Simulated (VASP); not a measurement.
# NiO in VASP: further runs

NiO is run at these levels: PBE+U; tasks: single point.

Program: VASP 6.6.1. These are calculated values, not measurements. Logs are shortened: lines on timing, memory, paths and dates and some standing lists are left out, and cuts for length are marked.

## 1. The cell of the first run

The cell holds a slab with vacuum, 6 atoms: a = 3.018 Å, b = 3.018 Å, c = 19.267 Å, α = 90.00°, β = 90.00°, γ = 90.00°.

## 2. Single point, PBE+U, collinear spin, ferromagnetic start

File INCAR:

```
PREC = Accurate
ENCUT = 520
EDIFF = 1E-6
ISMEAR = 0
SIGMA = 0.05
LREAL = False
LASPH = True
NELM = 200
ALGO = Normal
ISIF = 2
LWAVE = False
LCHARG = True
ISPIN = 2
MAGMOM = 1.91 1.91 1.91 0.21 0.21 0.21
LORBIT = 11
LMAXMIX = 4
LDAU = True
LDAUTYPE = 2
LDAUL = 2 -1
LDAUU = 6.2 0
LDAUJ = 0 0
LDAUPRINT = 1
LDIPOL = True
IDIPOL = 3
DIPOL = 0.5 0.5 0.500
GGA = PE
LELF = True
LVHAR = True
LVACPOTAV = True
NBANDS = 37
GGA_COMPAT = False
NELMDL = -8
```

File KPOINTS:

```
Automatic mesh
0
Gamma
  9 9 1
```

File POSCAR:

```
NiO
1.0
    3.0175606912      0.0000000000      0.0000000000
    0.0000000000      3.0175606912      0.0000000000
    0.0000000000      0.0000000000     19.2674752548
Ni O
3 3
Direct
    0.5000000000      0.5000000000      0.3892570200
    0.0000000000      0.0000000000      0.5000000000
    0.5000000000      0.5000000000      0.6107429800
    0.0000000000      0.0000000000      0.3892570200
    0.5000000000      0.5000000000      0.5000000000
    0.0000000000      0.0000000000      0.6107429800
```

Potentials or basis: VASP PAW PBE potentials, release 64 (Ni, O).

Command:

```
> cat potpaw_PBE.64/Ni/POTCAR potpaw_PBE.64/O/POTCAR > POTCAR
> mpirun -np 1 vasp_std > vasp.out
```

OUTCAR:

```text
PREC = Accurate
   ENCUT = 520
   EDIFF = 1E-6
   ISMEAR = 0
   LREAL = False
   LASPH = True
   NELM = 200
   ISIF = 2
   ISPIN = 2
   LORBIT = 11
   GGA = PE
   NELMDL = -8

 ion  position               nearest neighbor table
   1  0.500  0.500  0.389-   5 2.13   4 2.13   4 2.13   4 2.13   4 2.13   2 3.02   2 3.02   2 3.02
                             2 3.02
   2  0.000  0.000  0.500-   4 2.13   6 2.13   5 2.13   5 2.13   5 2.13   5 2.13   3 3.02   3 3.02
                             1 3.02   3 3.02   1 3.02   1 3.02   3 3.02   1 3.02
   3  0.500  0.500  0.611-   5 2.13   6 2.13   6 2.13   6 2.13   6 2.13   2 3.02   2 3.02   2 3.02
                             2 3.02
   4  0.000  0.000  0.389-   2 2.13   1 2.13   1 2.13   1 2.13   1 2.13
   5  0.500  0.500  0.500-   1 2.13   3 2.13   2 2.13   2 2.13   2 2.13   2 2.13
   6  0.000  0.000  0.611-   2 2.13   3 2.13   3 2.13   3 2.13   3 2.13

  LATTYP: Found a simple tetragonal cell.
 ALAT       =     3.0175606912
 C/A-ratio  =     6.3851160678

  Lattice vectors:

 A1 = (   3.0175606912,   0.0000000000,   0.0000000000)
 A2 = (   0.0000000000,   3.0175606912,   0.0000000000)
 A3 = (   0.0000000000,   0.0000000000,  19.2674752548)

Analysis of symmetry for initial positions (statically):
=====================================================================
 Subroutine PRICEL returns:
 Original cell was already a primitive cell.

 Routine SETGRP: Setting up the symmetry group for a
 simple tetragonal supercell.

 Subroutine GETGRP returns: Found 16 space group operations
 (whereof 16 operations were pure point group operations)
 out of a pool of 16 trial point group operations.

The static configuration has the point symmetry D_4h.

Analysis of symmetry for dynamics (positions and initial velocities):
=====================================================================
 Subroutine PRICEL returns:
 Original cell was already a primitive cell.

 Routine SETGRP: Setting up the symmetry group for a
 simple tetragonal supercell.

 Subroutine GETGRP returns: Found 16 space group operations
 (whereof 16 operations were pure point group operations)
 out of a pool of 16 trial point group operations.

The dynamic configuration has the point symmetry D_4h.

Analysis of structural, dynamic, and magnetic symmetry:
=====================================================================
 Subroutine PRICEL returns:
 Original cell was already a primitive cell.

 Routine SETGRP: Setting up the symmetry group for a
 simple tetragonal supercell.

 Subroutine GETGRP returns: Found 16 space group operations
 (whereof 16 operations were pure point group operations)
 out of a pool of 16 trial point group operations.

[... 247 lines left out ...]
  ---------------------------------------------------
  ext. energy  EPLUGINS =         0.00000000
  ---------------------------------------------------
  free energy    TOTEN  =       -29.33599954 eV

  energy without entropy =      -29.33599954  energy(sigma->0) =      -29.33599954

 E-fermi :  -0.9354     XC(G=0):  -4.8408

 val. band max:       -1.2038379024   @ k =   0.4444   0.0000   0.0000
 cond. band min:       0.5656921720   @ k =   0.0000   0.0000   0.0000
 fundamental gap:      1.7695300743
 Fermi energy:        -0.9354110388

 spin component 1

 k-point     1 :       0.0000    0.0000    0.0000
  band No.  band energies     occupation
      1     -19.1888      1.00000
      2     -18.4937      1.00000
      3     -18.3011      1.00000
      4      -8.1366      1.00000
      5      -7.5885      1.00000
      6      -7.4865      1.00000
[... 574 lines left out ...]
     35       9.7582      0.00000
     36       9.8241      0.00000
 Fermi energy:        -0.9354110388

 spin component 2

 k-point     1 :       0.0000    0.0000    0.0000
  band No.  band energies     occupation
      1     -18.8794      1.00000
      2     -18.1563      1.00000
      3     -17.7416      1.00000
      4      -5.8736      1.00000
      5      -5.7856      1.00000
      6      -5.4643      1.00000
[... 574 lines left out ...]
     35      10.0088      0.00000
     36      10.0913      0.00000
 [bands above 36 left out]

------------------------ aborting loop because EDIFF is reached ----------------------------------------

  FORCE on cell =-STRESS in cart. coord.  units (eV):
  Direction    XX          YY          ZZ          XY          YZ          ZX
  --------------------------------------------------------------------------------------
  -------------------------------------------------------------------------------------
  Total       -6.8121557     -6.8121557     -2.7002585      0.0000000      0.0000000     -0.0000000
  in kB      -62.2097290    -62.2097290    -24.6592061      0.0000000      0.0000000     -0.0000000
  external PRESSURE =     -49.6928880 kB  Pullay stress =       0.0000000 kB

 VOLUME and BASIS-vectors are now :
 -----------------------------------------------------------------------------
  energy-cutoff  :      520.00
  volume of cell :      175.44
      direct lattice vectors                 reciprocal lattice vectors
     3.017560691  0.000000000  0.000000000     0.331393500  0.000000000  0.000000000
     0.000000000  3.017560691  0.000000000     0.000000000  0.331393500  0.000000000
     0.000000000  0.000000000 19.267475255     0.000000000  0.000000000  0.051900936

 POSITION                                       TOTAL-FORCE (eV/Angst)
 -----------------------------------------------------------------------------------
      1.50878      1.50878      7.50000        -0.000000     -0.000000      0.626649
      0.00000      0.00000      9.63374         0.000000      0.000000      0.000000
      1.50878      1.50878     11.76748        -0.000000     -0.000000     -0.626649
      0.00000      0.00000      7.50000         0.000000      0.000000     -0.009854
      1.50878      1.50878      9.63374         0.000000      0.000000      0.000000
      0.00000      0.00000     11.76748         0.000000      0.000000      0.009854
 -----------------------------------------------------------------------------------
    total drift:                                0.000000      0.000000      0.000000

  FREE ENERGIE OF THE ION-ELECTRON SYSTEM (eV)
  ---------------------------------------------------
  free  energy   TOTEN  =       -29.3359995427 eV

  energy  without entropy=      -29.3359995427  energy(sigma->0) =      -29.33599954

 vacuum level on the upper side and lower side of the slab         3.586         3.586

 total charge

# of ion       s       p       d       tot
------------------------------------------
    1        0.319   0.330   8.121   8.770
    2        0.332   0.385   8.183   8.900
    3        0.319   0.330   8.121   8.770
    4        1.549   3.406   0.000   4.955
    5        1.549   3.445   0.000   4.994
    6        1.549   3.406   0.000   4.955
--------------------------------------------------
tot          5.618  11.301  24.426  41.345

 magnetization (x)

# of ion       s       p       d       tot
------------------------------------------
    1        0.017   0.017   1.797   1.831
    2        0.009   0.008   1.789   1.806
    3        0.017   0.017   1.797   1.831
    4        0.012   0.120   0.000   0.132
    5        0.017   0.165   0.000   0.181
    6        0.012   0.120   0.000   0.132
--------------------------------------------------
tot          0.085   0.445   5.383   5.913
```

OSZICAR:

```text
N       E                     dE             d eps       ncg     rms          rms(c)
DAV:   1     0.445804992910E+03    0.44580E+03   -0.21192E+04  2220   0.125E+03
DAV:   2     0.492180908733E+02   -0.39659E+03   -0.35847E+03  2464   0.314E+02
DAV:   3    -0.259825005655E+02   -0.75201E+02   -0.72775E+02  2578   0.151E+02
[... 24 lines left out ...]
DAV:  28    -0.293359783819E+02   -0.33974E-04   -0.66842E-07  1904   0.113E-02    0.174E-03
DAV:  29    -0.293359880270E+02   -0.96452E-05   -0.23839E-07  1871   0.412E-03    0.986E-04
DAV:  30    -0.293359950815E+02   -0.70545E-05   -0.18153E-07  1784   0.577E-03    0.100E-03
DAV:  31    -0.293359977204E+02   -0.26389E-05   -0.65632E-08  1830   0.110E-03    0.268E-04
DAV:  32    -0.293359988095E+02   -0.10891E-05   -0.19878E-08  1719   0.826E-04    0.182E-04
DAV:  33    -0.293359995427E+02   -0.73325E-06   -0.16571E-08  1697   0.950E-04
   1 F= -.29336000E+02 E0= -.29336000E+02  d E =-.214947E-15  mag=     6.0000
```

It took 8 min on 1 thread of Oxide Virtual Turin-like, shared host; peak memory 0.38 GiB.

What came out:

| Property | Result |
| --- | --- |
| Free energy | -29.3360 eV |
| Largest force | 0.627 eV/Å |
| Band gap on the k mesh | 1.77 eV (least direct gap 2.44 eV) |
| Net moment | 6.00 μB per cell |
| Site moments | Ni +1.83, +1.81 (each value once); O +0.13, +0.18 (each value once) μB |
| Valence electrons inside the program's atomic spheres | Ni 8.77, 8.90 (each value once); O 4.96, 4.99 (each value once) |

Forces on the atoms (eV/Å):
```
Ni   0.000  0.000  0.627
Ni   0.000  0.000  0.000
Ni   0.000  0.000 -0.627
O    0.000  0.000 -0.010
O    0.000  0.000  0.000
O    0.000  0.000  0.010
```

Eigenvalues of the final occupation matrices:
```tsv
site	spin	trace	eigenvalues
site 1 d	1	4.97	0.98 0.98 0.98 1.00 1.03
site 1 d	2	3.17	0.09 0.14 0.98 0.98 0.98
site 2 d	1	5.00	0.98 0.98 0.98 1.03 1.03
site 2 d	2	3.21	0.12 0.15 0.98 0.98 0.98
site 3 d	1	4.97	0.98 0.98 0.98 1.00 1.03
site 3 d	2	3.17	0.09 0.14 0.98 0.98 0.98
```

The state reached can hang on the start; a lower one may exist.

## 3. Single point, PBE+U, collinear spin, ferromagnetic start

File INCAR:

```
ALGO = Normal
DIPOL = 0.5 0.5 0.500
EDIFF = 1E-6
ENCUT = 520
GGA = PE
GGA_COMPAT = False
IDIPOL = 3
ISIF = 2
ISMEAR = 0
ISPIN = 2
LASPH = True
LCHARG = False
LDAU = True
LDAUJ = 0 0
LDAUL = 2 -1
LDAUPRINT = 1
LDAUTYPE = 2
LDAUU = 6.2 0
LDIPOL = True
LMAXMIX = 4
LORBIT = 11
LREAL = False
LWAVE = False
MAGMOM = 1.91 1.91 1.91 0.21 0.21 0.21
NBANDS = 37
NELM = 200
NELMDL = -8
PREC = Accurate
SIGMA = 0.05
```

File KPOINTS:

```
k-points
0
Gamma
  9 9 1
```

File POSCAR:

```
NiO
1.0
    3.0175606912      0.0000000000      0.0000000000
    0.0000000000      3.0175606912      0.0000000000
    0.0000000000      0.0000000000     19.2674752548
Ni O
3 3
Direct
    0.5000000000      0.5000000000      0.3914556148
    0.0000000000      0.0000000000      0.4999999960
    0.5000000000      0.5000000000      0.6085443838
    0.0000000000      0.0000000000      0.3897809787
    0.5000000000      0.5000000000      0.5000000063
    0.0000000000      0.0000000000      0.6102190205
```

Potentials or basis: VASP PAW PBE potentials, release 64 (Ni, O).

Command:

```
> cat potpaw_PBE.64/Ni/POTCAR potpaw_PBE.64/O/POTCAR > POTCAR
> mpirun -np 1 vasp_std > vasp.out
```

Wall time 8.7 min (1 thread of Oxide Virtual Turin-like, shared host); peak memory 0.38 GiB.

The run converged. Its results:

- Free energy: -29.3766 eV
- Largest force: 0.298 eV/Å
- Band gap on the k mesh: 1.87 eV (least direct gap 2.48 eV)
- Net moment: 6.00 μB per cell
- Site moments: Ni +1.83, +1.80 (each value once); O +0.14, +0.18 (each value once) μB
- Valence electrons inside the program's atomic spheres: Ni 8.79, 8.92 (each value once); O 4.96, 5.00 (each value once)

Forces on the atoms (eV/Å):
```
Ni   0.000  0.000  0.298
Ni   0.000  0.000  0.000
Ni   0.000  0.000 -0.298
O    0.000  0.000  0.118
O    0.000  0.000  0.000
O    0.000  0.000 -0.118
```

Levels at points of the mesh, in eV from the valence-band top:
Spin up:
```tsv
k point	band 25	band 26	band 27	band 28	band 29	band 30
(0.00, 0.00, 0.00)	-1.46	-1.24	-1.24	1.87	2.85	4.66
```
Spin down:
```csv
k point,band 17,band 18,band 19,band 20,band 21,band 22,band 23,band 24,band 25,band 26
"(0.00, 0.00, 0.00)",-1.83,-1.11,-1.11,-0.92,-0.92,1.87,2.34,2.38,2.63,2.89
```

Eigenvalues of the final occupation matrices:
```
    site  spin  trace               eigenvalues
site 1 d     1   4.98  0.98 0.98 0.98 1.00 1.03
site 1 d     2   3.18  0.09 0.14 0.98 0.98 0.98
site 2 d     1   5.00  0.98 0.98 0.98 1.03 1.03
site 2 d     2   3.21  0.12 0.15 0.98 0.98 0.98
site 3 d     1   4.98  0.98 0.98 0.98 1.00 1.03
site 3 d     2   3.18  0.09 0.14 0.98 0.98 0.98
```
